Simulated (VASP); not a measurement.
The system is Nb2SnTe3.

```
Nb Sn Te
1.0
     3.05257   -5.11478    0.00000
     3.05257    5.11478    0.00000
     0.00000    0.00000    4.79401
Nb Sn Te
2 1 3
Direct
  0.00000 0.50000 0.50000
  0.50000 0.00000 0.50000
  0.50000 0.50000 0.00000
  0.16013 0.83987 0.00000
  0.83987 0.16013 0.00000
  0.00000 0.00000 0.50000
```

The cell was generated, and may not be a known phase.

```yaml
Program: VASP 6.6.1
Task: relaxation of cell and atoms
Functional: PBE
Potentials_or_basis: VASP PAW PBE potentials, release 64 (Nb_sv, Sn_d, Te)
Cutoff: 600 eV
k_mesh: 4 × 4 × 4
Occupations: gaussian, width 0.1 eV
Spin: no spin polarisation
```

At the start: pressure 3.0 GPa; volume 24.95 Å³/atom.

**Question.** How do energy, volume and symmetry change on relaxing?

**Answer.** Over 10 steps the energy falls by 196.6 meV/atom and the volume is 25.73 Å³/atom (+3.1 %); space group Cmmm (No. 65, to 0.1 Å) before and after.

The path:
```csv
step,energy change (eV),largest force (eV/Å),pressure (GPa),volume (Å³)
1,0.0000,2.5385,3.04,149.70
2,-1.0151,0.5883,-2.85,159.57
3,-1.0447,0.3194,-3.54,161.35
4,-1.1168,0.2723,2.51,149.54
5,-1.1681,0.0304,-0.11,153.94
6,-1.1769,0.0230,0.16,153.58
7,-1.1773,0.0375,0.26,153.49
8,-1.1788,0.0286,-0.10,154.34
9,-1.1789,0.0264,-0.18,154.55
10,-1.1796,0.0033,-0.01,154.35
```

Final structure:
```
Nb Sn Te
1.0
     2.77733   -5.44373    0.00000
     2.77733    5.44373    0.00000
     0.00000    0.00000    5.10466
Nb Sn Te
2 1 3
Direct
  0.00000 0.50000 0.50000
  0.50000 0.00000 0.50000
  0.50000 0.50000 0.00000
  0.17693 0.82307 0.00000
  0.82307 0.17693 0.00000
  0.00000 0.00000 0.50000
```

Time and hardware: the PBE cell relaxation behind this (6 atoms in its input) took 9.9 min of wall time on one MPI rank of Intel Xeon 6975P-C (Granite Rapids). Launch command: `mpirun -np 1 vasp_std > vasp.out`. The host was shared, so the time is rough.
